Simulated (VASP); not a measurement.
# HgTe (P3_121) in VASP: notebook

HgTe is run at these levels: r2SCAN; tasks: single point.

All numbers are computed with VASP 6.6.1; they aren't measurements. Logs are shortened: lines on timing, memory, paths and dates and some standing lists are left out, and cuts for length are marked.

**1. The cell of the first run**

The structure is trigonal, space group P3_121 (No. 152). Conventional cell: a = 4.769 Å, b = 4.769 Å, c = 10.261 Å, α = 90.00°, β = 90.00°, γ = 120.00°. Within 3.6 Å of Hg (site symmetry 2) lie 4 Te at 2.71 to 3.42 Å. Within 3.6 Å of Te (site symmetry 2) lie 4 Hg at 2.71 to 3.42 Å.

**2. Single point, r2SCAN (biaxial strain in the a-b plane: +2.0 %)**

The input, POSCAR:

```
HgTe
1.0
    4.7685305519      0.0000000000      0.0000000000
   -2.3842652759      4.1296685966      0.0000000000
    0.0000000000      0.0000000000     10.2614362276
Hg Te
3 3
Direct
    0.3019277233      0.3019277233      0.0000000000
    0.0000000000      0.6980722767      0.6666666667
    0.6980722767      0.0000000000      0.3333333333
    0.4933665044      0.4933665044      0.5000000000
    0.0000000000      0.5066334956      0.1666666667
    0.5066334956      0.0000000000      0.8333333333
```

The input, INCAR.step1:

```
SYSTEM = HgTe
ALGO = Normal
EDIFF = 1E-4
ENCUT = 520
GGA = PE
ISMEAR = 0
LASPH = .True.
LCHARG = .False.
LREAL = .False.
LWAVE = .True.
NBANDS = 36
NELM = 80
PREC = Accurate
SIGMA = 0.02
```

The input, INCAR.step2:

```
SYSTEM = HgTe
ALGO = Normal
EDIFF = 1E-6
ENCUT = 520
ISIF = 2
ISMEAR = 0
ISTART = 1
LASPH = .True.
LCHARG = .True.
LELF = .True.
LMIXTAU = .True.
LREAL = .False.
LVHAR = .True.
LWAVE = .False.
METAGGA = R2SCAN
NBANDS = 36
NELM = 80
PREC = Accurate
SIGMA = 0.02
```

The input, KPOINTS:

```
k-points
0
Gamma
  6 6 4
  0 0 0
```

Potentials or basis: VASP PAW PBE potentials, release 64 (Hg, Te).

On the command line:

```console
cat potpaw_PBE.64/Hg/POTCAR potpaw_PBE.64/Te/POTCAR > POTCAR
cp INCAR.step1 INCAR
mpirun -np 1 vasp_std > vasp.out
cp INCAR.step2 INCAR
mpirun -np 1 vasp_std > vasp.out
```

OUTCAR:

```text
SYSTEM = HgTe
   EDIFF = 1E-6
   ENCUT = 520
   ISIF = 2
   ISMEAR = 0
   ISTART = 1
   LASPH = .True.
   LREAL = .False.
   METAGGA = R2SCAN
   NELM = 80
   PREC = Accurate

 ion  position               nearest neighbor table
   1  0.302  0.302  0.000-   6 2.71   5 2.71   6 3.42   5 3.42   5 3.73   6 3.73
   2  0.000  0.698  0.667-   6 2.71   4 2.71   6 3.42   4 3.42   6 3.73   4 3.73
   3  0.698  0.000  0.333-   5 2.71   4 2.71   5 3.42   4 3.42   5 3.73   4 3.73
   4  0.493  0.493  0.500-   3 2.71   2 2.71   3 3.42   2 3.42   2 3.73   3 3.73
   5  0.000  0.507  0.167-   3 2.71   1 2.71   3 3.42   1 3.42   3 3.73   1 3.73
   6  0.507  0.000  0.833-   2 2.71   1 2.71   2 3.42   1 3.42   2 3.73   1 3.73

  LATTYP: Found a hexagonal cell.
 ALAT       =     4.7685305519
 C/A-ratio  =     2.1519074096

  Lattice vectors:

 A1 = (   4.7685305519,   0.0000000000,   0.0000000000)
 A2 = (  -2.3842652759,   4.1296685966,   0.0000000000)
 A3 = (   0.0000000000,   0.0000000000,  10.2614362276)

Analysis of symmetry for initial positions (statically):
=====================================================================
 Subroutine PRICEL returns:
 Original cell was already a primitive cell.

 Routine SETGRP: Setting up the symmetry group for a
 hexagonal supercell.

 Subroutine GETGRP returns: Found  6 space group operations
 (whereof  2 operations were pure point group operations)
 out of a pool of 24 trial point group operations.

The static configuration has the point symmetry C_2 .
 The point group associated with its full space group is D_3 .

Analysis of symmetry for dynamics (positions and initial velocities):
=====================================================================
 Subroutine PRICEL returns:
 Original cell was already a primitive cell.

 Routine SETGRP: Setting up the symmetry group for a
 hexagonal supercell.

 Subroutine GETGRP returns: Found  6 space group operations
 (whereof  2 operations were pure point group operations)
 out of a pool of 24 trial point group operations.

The dynamic configuration has the point symmetry C_2 .
 The point group associated with its full space group is D_3 .

 Subroutine INISYM returns: Found  6 space group operations
 (whereof  2 operations are pure point group operations),
 and found     1 'primitive' translations

----------------------------------------------------------------------------------------

                                     Primitive cell

  volume of cell :     202.0728

  direct lattice vectors                    reciprocal lattice vectors
     4.768530552  0.000000000  0.000000000     0.209708209  0.121075091  0.000000000
    -2.384265276  4.129668597  0.000000000     0.000000000  0.242150181  0.000000000
     0.000000000  0.000000000 10.261436228     0.000000000  0.000000000  0.097452245

  length of vectors
     4.768530552  4.768530552 10.261436228     0.242150181  0.242150181  0.097452245

  position of ions in fractional coordinates (direct lattice)
     0.301927723  0.301927723  0.000000000
     0.000000000  0.698072277  0.666666667
     0.698072277  0.000000000  0.333333333
     0.493366504  0.493366504  0.500000000
     0.000000000  0.506633496  0.166666667
     0.506633496  0.000000000  0.833333333

  ion indices of the primitive-cell ions
   primitive index   ion index
                 1           1
                 2           2
                 3           3
                 4           4
                 5           5
                 6           6

----------------------------------------------------------------------------------------

 KPOINTS: k-points

Automatic generation of k-mesh.
 Grid dimensions read from file:
 generate k-points for:    6    6    4

 Generating k-lattice:

  Cartesian coordinates                     Fractional coordinates (reciprocal lattice)
     0.034951368  0.020179182  0.000000000     0.166666667  0.000000000  0.000000000
     0.000000000  0.040358364  0.000000000     0.000000000  0.166666667  0.000000000
     0.000000000  0.000000000  0.024363061     0.000000000  0.000000000  0.250000000

  Length of vectors
     0.040358364  0.040358364  0.024363061

  Shift w.r.t. Gamma in fractional coordinates (k-lattice)
     0.000000000  0.000000000  0.000000000

 Subroutine IBZKPT returns following result:
 ===========================================

 Found     24 irreducible k-points:

 Following reciprocal coordinates:
            Coordinates               Weight
  0.000000  0.000000  0.000000      1.000000
  0.166667  0.000000  0.000000      6.000000
  0.333333  0.000000  0.000000      6.000000
  0.500000 -0.000000  0.000000      3.000000
  0.166667  0.166667  0.000000      6.000000
  0.333333  0.166667  0.000000     12.000000
[... 16 lines left out ...]
  0.333333  0.166667  0.500000     12.000000
  0.333333  0.333333  0.500000      2.000000
   k-points           NKPTS =     24   k-points in BZ     NKDIM =     24   number of bands    NBANDS=     36
   number of dos      NEDOS =    301   number of ions     NIONS =      6
   total plane-waves  NPLWV = 103680
   dimension x,y,z NGX =    36 NGY =   36 NGZ =   80
   dimension x,y,z NGXF=    72 NGYF=   72 NGZF=  160
   ions per type =               3   3
   NGX,Y,Z   is equivalent  to a cutoff of  12.55, 12.55, 12.96 a.u.
   NGXF,Y,Z  is equivalent  to a cutoff of  25.10, 25.10, 25.92 a.u.
 SYSTEM =  HgTe
   PREC   = accura    normal or accurate (medium, high low for compatibility)
   ISTART =      1    job   : 0-new  1-cont  2-samecut
   ICHARG =      0    charge: 1-file 2-atom 10-const
   ISPIN  =      1    spin polarized calculation?
   LNONCOLLINEAR =      F non collinear calculations
   LSORBIT =      F    spin-orbit coupling
   LASPH  =      T    aspherical Exc in radial PAW
   ENCUT  =  520.0 eV  38.22 Ry    6.18 a.u.   8.87  8.87 19.08*2*pi/ulx,y,z
   NELM   =     80;   NELMIN=  2; NELMDL=  0     # of ELM steps
   EDIFF  = 0.1E-05   stopping-criterion for ELM
   LREAL  =      F    real-space projection
   EDIFFG = 0.1E-04   stopping-criterion for IOM
   NSW    =      0    number of steps for IOM
   IBRION =     -1    ionic relax: 0-MD 1-quasi-New 2-CG
   NFREE  =      0    steps in history (QN), initial steepest desc. (CG)
   ISIF   =      2    stress and relaxation
   ISYM   =      2    0-nonsym 1-usesym 2-fastsym
   POTIM  = 0.5000    time-step for ionic-motion
   TEBEG  =    0.0;   TEEND  =   0.0 temperature during run
   PSTRESS=    0.0 pullay stress
   NELECT =      54.0000    total number of electrons
   NUPDOWN=      -1.0000    fix difference up-down
   EMIN   =  10.00;   EMAX   =-10.00  energy-range for DOS
   EFERMI =   0.00;   METHOD = LEGACY
   ISMEAR =     0;   SIGMA  =   0.02  broadening in eV -4-tet -1-fermi 0-gaus
   EFERMI_NEDOS =   21; number of points for ismear=-14 and -15
   IALGO  =     38    algorithm
   IMIX   =      4    mixing-type and parameters
     AMIX     =   0.40;   BMIX     =  1.00
     AMIX_MAG =   1.60;   BMIX_MAG =  1.00
  volume/ion in A,a.u.               =      33.68       227.28
  Fermi-wavevector in a.u.,A,eV,Ry     =   1.054476  1.992671 15.128590  1.111920
  Thomas-Fermi vector in A             =   2.189638
   LORBIT       =      0    0 simple, 1 ext, 2 COOP (PROOUT), +10 PAW based schemes
   METAGGA = R2SCAN    functional components
   LHFCALC =     F    Hartree Fock is set to
   AEXX    =    0.0000 exact exchange contribution
   IVDW    =     0    specifies the selected vdW correction
   LEPSILON=     F    determine dielectric tensor
   LRPA    =     F    only Hartree local field effects (RPA)
 non-spin polarized calculation
 Gauss-broadening in eV      SIGMA  =   0.02
  energy-cutoff  :      520.00
  volume of cell :      202.07
 maximum number of plane-waves:      5493
   NGX = 17   NGY = 17   NGZ = 39

 number of electron      54.0000002 magnetization

 Free energy of the ion-electron system (eV)
  ---------------------------------------------------
  ext. energy  EPLUGINS =         0.00000000
  ---------------------------------------------------
  free energy    TOTEN  =      -225.25916964 eV

  energy without entropy =     -225.25916964  energy(sigma->0) =     -225.25916964

 E-fermi :   2.7804     XC(G=0):  -9.4299

 val. band max:        2.6428235540   @ k =   0.0000   0.0000   0.5000
 cond. band min:       3.6610432763   @ k =   0.0000   0.0000   0.0000
 fundamental gap:      1.0182197223
 Fermi energy:         2.7804453959

 k-point     1 :       0.0000    0.0000    0.0000
  band No.  band energies     occupation
      1      -9.4422      2.00000
      2      -8.5324      2.00000
      3      -8.5324      2.00000
      4      -4.7667      2.00000
      5      -4.7667      2.00000
      6      -4.4851      2.00000
[... 28 lines left out ...]
     35       7.5336      0.00000
     36       8.2990      0.00000

 k-point     2 :       0.1667    0.0000    0.0000
  band No.  band energies     occupation
      1      -9.3238      2.00000
      2      -8.5260      2.00000
      3      -8.4894      2.00000
      4      -4.7938      2.00000
      5      -4.7786      2.00000
      6      -4.4743      2.00000
[... 28 lines left out ...]
     35       7.7337      0.00000
     36       8.3333      0.00000

 k-point     3 :       0.3333    0.0000    0.0000
  band No.  band energies     occupation
      1      -9.0426      2.00000
      2      -8.5409      2.00000
      3      -8.4001      2.00000
      4      -4.7901      2.00000
      5      -4.7522      2.00000
      6      -4.4773      2.00000
[... 28 lines left out ...]
     35       8.5308      0.00000
     36       9.0275      0.00000
[... 742 lines left out ...]
 k-point    23 :       0.3333    0.1667    0.5000
  band No.  band energies     occupation
      1      -8.7946      2.00000
      2      -8.6923      2.00000
      3      -8.3046      2.00000
      4      -5.0491      2.00000
      5      -4.4488      2.00000
      6      -4.3881      2.00000
[... 28 lines left out ...]
     35       8.7076      0.00000
     36       9.1924      0.00000

 k-point    24 :       0.3333    0.3333    0.5000
  band No.  band energies     occupation
      1      -8.6729      2.00000
      2      -8.6729      2.00000
      3      -8.3544      2.00000
      4      -5.0401      2.00000
      5      -4.3885      2.00000
      6      -4.3885      2.00000
[... 28 lines left out ...]
     35       8.8797      0.00000
     36       8.8797      0.00000

------------------------ aborting loop because EDIFF is reached ----------------------------------------

  FORCE on cell =-STRESS in cart. coord.  units (eV):
  Direction    XX          YY          ZZ          XY          YZ          ZX
  --------------------------------------------------------------------------------------
  -------------------------------------------------------------------------------------
  Total       -0.7081273     -0.7081273     -0.1499814     -0.0000000      0.0000000     -0.0000000
  in kB       -5.6145374     -5.6145374     -1.1891596     -0.0000000      0.0000000     -0.0000000
  external PRESSURE =      -4.1394114 kB  Pullay stress =       0.0000000 kB

 VOLUME and BASIS-vectors are now :
 -----------------------------------------------------------------------------
  energy-cutoff  :      520.00
  volume of cell :      202.07
      direct lattice vectors                 reciprocal lattice vectors
     4.768530552  0.000000000  0.000000000     0.209708209  0.121075091  0.000000000
    -2.384265276  4.129668597  0.000000000     0.000000000  0.242150181  0.000000000
     0.000000000  0.000000000 10.261436228     0.000000000  0.000000000  0.097452245

 POSITION                                       TOTAL-FORCE (eV/Angst)
 -----------------------------------------------------------------------------------
      0.71988      1.24686      0.00000        -0.000785     -0.001360     -0.000000
     -1.66439      2.88281      6.84096        -0.000785      0.001360     -0.000000
      3.32878      0.00000      3.42048         0.001571     -0.000000      0.000000
      1.17632      2.03744      5.13072         0.022078      0.038241     -0.000000
     -1.20795      2.09223      1.71024         0.022078     -0.038241     -0.000000
      2.41590      0.00000      8.55120        -0.044157      0.000000     -0.000000
 -----------------------------------------------------------------------------------
    total drift:                                0.000004      0.000006      0.000000

  FREE ENERGIE OF THE ION-ELECTRON SYSTEM (eV)
  ---------------------------------------------------
  free  energy   TOTEN  =      -225.2591696391 eV

  energy  without entropy=     -225.2591696391  energy(sigma->0) =     -225.25916964
```

Wall time 6.4 min (1 thread of Intel Xeon Platinum 8559C (Emerald Rapids), shared host); peak memory 0.43 GiB.

What came out:

| Quantity | Value |
| --- | --- |
| Free energy | -225.2592 eV |
| Pressure | -0.4 GPa |
| Largest force | 0.044 eV/Å |
| Band gap on the k mesh | 1.02 eV, indirect (least direct gap 1.11 eV) |

Forces on the atoms (eV/Å):
```
Hg  -0.001 -0.001  0.000
Hg  -0.001  0.001  0.000
Hg   0.002  0.000  0.000
Te   0.022  0.038  0.000
Te   0.022 -0.038  0.000
Te  -0.044  0.000  0.000
```

Levels at points of the mesh, in eV from the valence-band top:
```csv
k point,band 25,band 26,band 27,band 28,band 29,band 30
"(0.00, 0.00, 0.00)",-0.18,-0.18,-0.09,1.02,2.48,2.48
"(0.50, 0.00, 0.00)",-1.18,-0.99,-0.78,1.24,2.03,2.18
"(0.00, 0.00, 0.50)",-0.27,-0.27,0.00,1.84,1.84,2.48
"(0.50, 0.00, 0.50)",-1.89,-0.95,-0.61,1.46,1.98,2.74
```

Caveat: the cell differs from its parent crystal (biaxial strain in the a-b plane: +2.0 %); the PAW data sets were made with another functional, which shifts forces and pressure a little; spin-orbit coupling is left out, which moves the levels of the heavy elements. A k mesh can miss the band edges.

**3. Single point, r2SCAN (biaxial strain in the a-b plane: +2.0 %, then relaxed in part)**

The input, POSCAR:

```
HgTe
1.0
    4.7685305519      0.0000000000      0.0000000000
   -2.3842652759      4.1296685966      0.0000000000
    0.0000000000      0.0000000000     10.2932425815
Hg Te
3 3
Direct
    0.2950720909      0.2950720909      0.0000000000
    0.0000000000      0.7049279091      0.6666666667
    0.7049279091      0.0000000000      0.3333333333
    0.4978622202      0.4978622202      0.5000000000
    0.0000000000      0.5021377798      0.1666666667
    0.5021377798      0.0000000000      0.8333333333
```

The input, INCAR.step1:

```
SYSTEM = HgTe
PREC     = Accurate       ! precision mode
ENCUT    = 520            ! plane-wave cutoff, eV
ISMEAR   = 0              ! smearing method
SIGMA    = 0.02           ! smearing width, eV
LREAL    = .FALSE.        ! projectors in reciprocal space
LASPH    = .TRUE.         ! aspherical terms in the spheres
NELM     = 80             ! most SCF steps
NBANDS   = 36             ! bands
GGA      = PE             ! functional
ALGO     = Normal         ! electronic algorithm
EDIFF    = 1E-4           ! SCF threshold, eV
LWAVE    = .TRUE.         ! write WAVECAR
LCHARG   = .FALSE.        ! write CHGCAR
```

The input, INCAR.step2:

```
SYSTEM = HgTe
PREC     = Accurate       ! precision mode
ENCUT    = 520            ! plane-wave cutoff, eV
EDIFF    = 1E-7           ! SCF threshold, eV
ISMEAR   = 0              ! smearing method
SIGMA    = 0.02           ! smearing width, eV
LREAL    = .FALSE.        ! projectors in reciprocal space
LASPH    = .TRUE.         ! aspherical terms in the spheres
NELM     = 80             ! most SCF steps
ALGO     = Normal         ! electronic algorithm
ISIF     = 2              ! what is computed and relaxed
LWAVE    = .FALSE.        ! write WAVECAR
LCHARG   = .FALSE.        ! write CHGCAR
METAGGA  = R2SCAN         ! meta-GGA
LMIXTAU  = .TRUE.       
NBANDS   = 36             ! bands
ISTART   = 1
```

The input, KPOINTS:

```
regular mesh
0
G
  6 6 4
  0 0 0
```

Potentials or basis: VASP PAW PBE potentials, release 64 (Hg, Te).

On the command line:

```console
cat potpaw_PBE.64/Hg/POTCAR potpaw_PBE.64/Te/POTCAR > POTCAR
cp INCAR.step1 INCAR
mpirun -np 1 vasp_std > vasp.out
cp INCAR.step2 INCAR
mpirun -np 1 vasp_std > vasp.out
```

It took 7.2 min on 1 thread of Intel Xeon Platinum 8488C (Sapphire Rapids), shared host; peak memory 0.43 GiB.

It converged, with:

- Free energy: -225.2595 eV
- Pressure: -0.1 GPa
- Largest force: 0.037 eV/Å
- Band gap on the k mesh: 1.11 eV, indirect (least direct gap 1.20 eV)

Forces in eV/Å, atoms in the order of the input:
```
Hg   0.003  0.005  0.000
Hg   0.003 -0.005  0.000
Hg  -0.006  0.000  0.000
Te  -0.018 -0.032  0.000
Te  -0.018  0.032  0.000
Te   0.037  0.000  0.000
```

Stress tensor (GPa, compression positive):
```
-0.26  0.00  0.00
 0.00 -0.26  0.00
 0.00  0.00  0.14
```

Levels at points of the mesh, in eV from the valence-band top:
```tsv
k point	band 25	band 26	band 27	band 28	band 29	band 30
(0.00, 0.00, 0.00)	-0.16	-0.16	-0.09	1.11	2.55	2.55
(0.50, 0.00, 0.00)	-1.15	-0.97	-0.77	1.27	2.11	2.21
(0.00, 0.00, 0.50)	-0.25	-0.25	0.00	1.91	1.91	2.50
(0.50, 0.00, 0.50)	-1.87	-0.92	-0.60	1.52	2.05	2.72
```

Caveat: the cell differs from its parent crystal (biaxial strain in the a-b plane: +2.0 %, then relaxed in part); the PAW data sets were made with another functional, which shifts forces and pressure a little; spin-orbit coupling is left out, which moves the levels of the heavy elements. A k mesh can miss the band edges.

**4. Single point, r2SCAN**

This run uses another cell than the first one, of 33.78 Å³/atom, 1.003 times its volume.

POSCAR is that of step 3.

The input, INCAR.step1:

```
  PREC = Accurate
  ENCUT = 520
  ISMEAR = 0
  SIGMA = 0.02
  LREAL = F
  LASPH = T
  NELM = 60
  NBANDS = 36
  GGA = PE
  ALGO = Normal
  EDIFF = 1E-4
  LWAVE = T
  LCHARG = F
```

The input, INCAR.step2:

```
  PREC = Accurate
  ENCUT = 520
  EDIFF = 1E-6
  ISMEAR = 0
  SIGMA = 0.02
  LREAL = F
  LASPH = T
  NELM = 60
  ALGO = Normal
  ISIF = 2
  LWAVE = F
  LCHARG = F
  METAGGA = R2SCAN
  LMIXTAU = T
  NBANDS = 36
  ISTART = 1
```

The input, KPOINTS:

```
regular mesh
0
Gamma
  6 6 4
```

On the command line:

```console
cat potpaw_PBE.64/Hg/POTCAR potpaw_PBE.64/Te/POTCAR > POTCAR
cp INCAR.step1 INCAR
mpirun -np 1 vasp_std > vasp.out
cp INCAR.step2 INCAR
mpirun -np 1 vasp_std > vasp.out
```

It took 5.6 min on 1 thread of Intel Xeon Platinum 8488C (Sapphire Rapids), shared host; peak memory 0.43 GiB.

Results (log left out):

| Quantity | Value |
| --- | --- |
| Free energy | -225.2595 eV |
| Pressure | -0.1 GPa |
| Largest force | 0.037 eV/Å |
| Band gap on the k mesh | 1.11 eV, indirect (least direct gap 1.20 eV) |

Forces on the atoms (eV/Å):
```
Hg   0.003  0.005  0.000
Hg   0.003 -0.005  0.000
Hg  -0.006  0.000  0.000
Te  -0.018 -0.032  0.000
Te  -0.018  0.032  0.000
Te   0.037  0.000  0.000
```

Stress tensor (GPa, compression positive):
```
-0.26  0.00  0.00
 0.00 -0.26  0.00
 0.00  0.00  0.14
```

Levels at points of the mesh, in eV from the valence-band top:
| k point | band 25 | band 26 | band 27 | band 28 | band 29 | band 30 |
| --- | --- | --- | --- | --- | --- | --- |
| (0.00, 0.00, 0.00) | -0.16 | -0.16 | -0.09 | 1.11 | 2.55 | 2.55 |
| (0.50, 0.00, 0.00) | -1.15 | -0.97 | -0.77 | 1.27 | 2.11 | 2.21 |
| (0.00, 0.00, 0.50) | -0.25 | -0.25 | 0.00 | 1.91 | 1.91 | 2.50 |
| (0.50, 0.00, 0.50) | -1.87 | -0.92 | -0.60 | 1.52 | 2.05 | 2.72 |

Caveat: the PAW data sets were made with another functional, which shifts forces and pressure a little; spin-orbit coupling is left out, which moves the levels of the heavy elements.

(Continued in part 2 of 2.)
